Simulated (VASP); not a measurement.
Runs of VASP 6.6.1 on CdTe. The structure is that of space group F-43m (No. 216), or close to it. The cells are those of the table. 

```csv
cell,k mesh,smearing,gap on the mesh (eV),pressure (GPa)
"a = 4.681 Å, angles 60.0°, 2 atoms",6 × 6 × 6,gaussian 0.02 eV,0.58,0.1
"a = 4.681 Å, angles 60.0°, 2 atoms",8 × 8 × 8,gaussian 0.02 eV,0.58,0.1
"a = 4.681 Å, angles 60.0°, 2 atoms",8 × 8 × 8,gaussian 0.01 eV,0.58,0.1
"a = 4.583 Å, angles 60.0°, 2 atoms",6 × 6 × 6,gaussian 0.1 eV,(a),2.7
```

Alike in all rows: task single point; level PBE; potentials or basis VASP PAW PBE potentials, release 64 (Cd, Te); no spin polarisation; cutoff (eV) 500.

Question: Fill in the values left out.

Answer: (a) 0.77.

Caveats: semilocal functionals underestimate gaps, and a narrow one can read as zero; spin-orbit coupling is left out, which moves the levels of the heavy elements.

A k mesh can miss the band edges, and the runs leave out spin-orbit coupling on Cd, Te.

Run times: 4 timed runs behind this (PBE single point; inputs of 2 atoms) took 12 to 61 s of wall time each, on one MPI rank of Intel Xeon 8481C. Launch command: `mpirun -np 1 vasp_std > vasp.out`. The hosts were shared with other jobs, which can slow a run.
